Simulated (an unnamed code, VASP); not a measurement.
This is a calculation of CdS for VASP 6.6.1.

The input POSCAR:

```
CdS
1.0
    0.0000000000      2.9165000000      2.9165000000
    2.9165000000      0.0000000000      2.9165000000
    2.9165000000      2.9165000000      0.0000000000
Cd S
1 1
Direct
    0.0000000000      0.0000000000      0.0000000000
    0.7500000000      0.7500000000      0.7500000000
```

File INCAR.step1:

```
PREC = Accurate ; ENCUT = 600
EDIFF = 1E-5 ; ISMEAR = -1
SIGMA = 0.05 ; LREAL = False
LASPH = True ; NELM = 80
ALGO = Normal ; LWAVE = True
LCHARG = False ; GGA = PE
NBANDS = 16
```

INCAR.step2

```
PREC = Accurate ; ENCUT = 600
EDIFF = 1E-6 ; ISMEAR = -1
SIGMA = 0.05 ; LREAL = False
LASPH = True ; NELM = 80
ALGO = Normal ; ISIF = 3
LWAVE = False ; LCHARG = False
GGA = PE ; LHFCALC = True
HFSCREEN = 0.2079 ; PRECFOCK = Normal
IBRION = 2 ; NSW = 60
EDIFFG = -0.01 ; ISTART = 1
```

The input KPOINTS:

```
regular mesh
0
Gamma
  4 4 4
```

Potentials or basis: VASP PAW PBE potentials, release 64 (Cd, S).

Run with:

```bash
$ cat potpaw_PBE.64/Cd/POTCAR potpaw_PBE.64/S/POTCAR > POTCAR
$ cp INCAR.step1 INCAR
$ mpirun -np 1 vasp_std > vasp.out
$ cp INCAR.step2 INCAR
$ mpirun -np 1 vasp_std > vasp.out
```

**Question.** Translate it to the unnamed code. Potentials there: unnamed-code PAW.

**Answer.** As run (the cutoff follows the program's own potentials):

The input input.yaml:

```yaml
crystal:
  lattice:
    - [0.0, 2.9165, 2.9165]
    - [2.9165, 0.0, 2.9165]
    - [2.9165, 2.9165, 0.0]
  atoms:
    - { symbol: Cd, position: [0.0, 0.0, 0.0] }
    - { symbol: S, position: [0.75, 0.75, 0.75] }
hamiltonian:
  xc: hse06
  pseudopotentials: { kind: paw }
kpoints:
  mp_grid: { grid: [4, 4, 4] }
scf:
  occupations: { method: fermi_dirac, width: 0.05 }
output:
  forces: true
  stress: true
  eigenvalues: true
relax:
  f_tol: 0.01
  max_steps: 40
  cell: { stress_tol: 0.05 }
```

Potentials or basis: unnamed-code PAW.

Launch:

```sh
$ dft run input.yaml --threads 2 --pin off --max-ram 5632MiB --backend cpu --events-out ev --progress --plain --runs-dir out
```

Both were run:

|  | VASP | unnamed code | unnamed code less VASP |
| --- | --- | --- | --- |
| gap on the k mesh at the Fermi level, each at its own relaxed structure (eV) | 2.10 | 2.10 | +0.007 |
| relaxed volume (Å³/atom) | 25.66 | 25.55 | -0.106 |
| relaxed length of the cell vector where the two differ most in proportion (Å) | 4.171 | 4.165 | -0.0057 |

VASP's potentials hold 18 valence electrons a cell and the unnamed code's 26, so a difference there can come from the potentials and not from the codes.

The k mesh is coarse, so the values compare programs but aren't converged. Noted on the unnamed code's run: the plane-wave basis is chosen anew once the cell has moved, so the energies of steps on either side of that aren't comparable.

Run times:

- unnamed code: 35 s of wall time on 2 threads of an Intel Xeon at 2.7 GHz, started by `dft run input.yaml --threads 2 --pin off --max-ram 5632MiB --backend cpu --events-out ev --progress --plain --runs-dir out`.

Each run was timed once on a host shared with other jobs, which can slow it. The unnamed code's time covers its whole relaxation, of 3 steps. The unnamed code was a development build.
